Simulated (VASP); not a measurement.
A run of VASP 6.6.1 is set up as follows.

The input POSCAR:

```
Zr
1.0
    4.9159742503      0.0000000000      0.0000000000
   -2.4579871252      4.2573585851      0.0000000000
    0.0000000000      0.0000000000      3.0873332094
Zr
3
Direct
    0.6666666667      0.3333333333      0.5000000000
    0.3333333333      0.6666666667      0.5000000000
    0.0000000000      0.0000000000      0.0000000000
```

INCAR.step1

```
SYSTEM = Zr
PREC     = Accurate       ! precision mode
ENCUT    = 550            ! plane-wave cutoff, eV
ISMEAR   = 0              ! smearing method
SIGMA    = 0.1            ! smearing width, eV
LREAL    = .False.        ! projectors in reciprocal space
LASPH    = .True.         ! aspherical terms in the spheres
NELM     = 120            ! most SCF steps
NBANDS   = 25             ! bands
GGA      = PE             ! functional
ALGO     = Normal         ! electronic algorithm
EDIFF    = 1E-5           ! SCF threshold, eV
LWAVE    = .True.         ! write WAVECAR
LCHARG   = .False.        ! write CHGCAR
GGA_COMPAT= .False.
```

The input INCAR.step2:

```
SYSTEM = Zr
PREC     = Accurate       ! precision mode
ENCUT    = 550            ! plane-wave cutoff, eV
EDIFF    = 1E-6           ! SCF threshold, eV
ISMEAR   = 0              ! smearing method
SIGMA    = 0.1            ! smearing width, eV
LREAL    = .False.        ! projectors in reciprocal space
LASPH    = .True.         ! aspherical terms in the spheres
NELM     = 120            ! most SCF steps
ALGO     = Normal         ! electronic algorithm
ISIF     = 2              ! what is computed and relaxed
LWAVE    = .False.        ! write WAVECAR
LCHARG   = .False.        ! write CHGCAR
METAGGA  = R2SCAN         ! meta-GGA
LMIXTAU  = .True.       
LUSE_VDW = .True.       
IVDW_NL  = 2            
BPARAM   = 11.95        
CPARAM   = 0.0093       
NBANDS   = 25             ! bands
ISTART   = 1            
GGA_COMPAT= .False.
```

File KPOINTS:

```
Automatic mesh
0
Gamma
  12 12 14
  0 0 0
```

Potentials or basis: VASP PAW PBE potentials, release 64 (Zr_sv).

Command:

```console
$ cat potpaw_PBE.64/Zr_sv/POTCAR > POTCAR
$ cp INCAR.step1 INCAR
$ mpirun -np 1 vasp_std > vasp.out
$ cp INCAR.step2 INCAR
$ mpirun -np 1 vasp_std > vasp.out
```

Q: Predict the pressure.

A: 7.0 GPa.

Q: What does it give for the band gap on the k mesh?

A: Zero (bands 18 and 19 overlap by 0.73 eV).

Stress tensor (GPa, compression positive):
```
7.05 0.00 0.00
0.00 7.05 0.00
0.00 0.00 6.97
```

Caveat: the cell stands under pressure; the PAW data sets were made with another functional, which shifts forces and pressure a little.

Time and hardware: the VASP run behind this (3 atoms in its input) took 26 min of wall time on one MPI rank of virtual AMD Turin. The host was shared with other jobs.
